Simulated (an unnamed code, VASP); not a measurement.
Two plane-wave programs on KTaO3

```
K Ta O
1.0
     3.95023    0.00000    0.00000
     0.00000    3.95023    0.00000
     0.00000    0.00000    4.00492
K Ta O
1 1 3
Cartesian
  0.0000 0.0000 0.0000
  1.9751 1.9751 2.0025
  1.9751 1.9751 0.0000
  1.9751 0.0000 2.0025
  0.0000 1.9751 2.0025
```

Change from the starting cell: epitaxial_xy strain -1.0%.

Alike in both runs: task single point; functional r2SCAN; k mesh 6 × 6 × 6; no spin polarisation.

|  | VASP | unnamed code |
| --- | --- | --- |
| version | VASP 6.6.1 | unnamed code |
| potentials or method | VASP PAW PBE potentials, release 64 (K_sv, Ta_pv, O) | plane waves, PAW |
| plane-wave cutoff (eV) | 520 | 500 |
| occupations | gaussian, width 0.01 eV | fixed |
| valence electrons in the cell | 38 | 40 |

|  | VASP | unnamed code | unnamed code less VASP |
| --- | --- | --- | --- |
| gap on the k mesh at the Fermi level (eV) | 2.62 | 2.65 | +0.032 |
| pressure (GPa) | 4.6 | 3.6 | -1.00 |
| traceless stress, the component that is largest in VASP (GPa) | -3.71 | -3.64 | +0.063 |

VASP's potentials were made for PBE, not for r2SCAN. VASP's potentials hold 38 valence electrons a cell and the unnamed code's 40, so a difference there can come from the potentials and not from the codes.

Neither program's run includes spin-orbit coupling.

Cost of the runs:

- unnamed code: 4.4 s of wall time on 2 threads of an AMD EPYC 7R13 (Zen 3), started by `dft run input.yaml --threads 2 --pin off --max-ram 29491MiB --backend cpu --events-out ev --progress --plain --runs-dir out`.

Each time is that of a single run on a shared host, so it is rough. A time includes anything else that the run computed. The unnamed code was a development build.
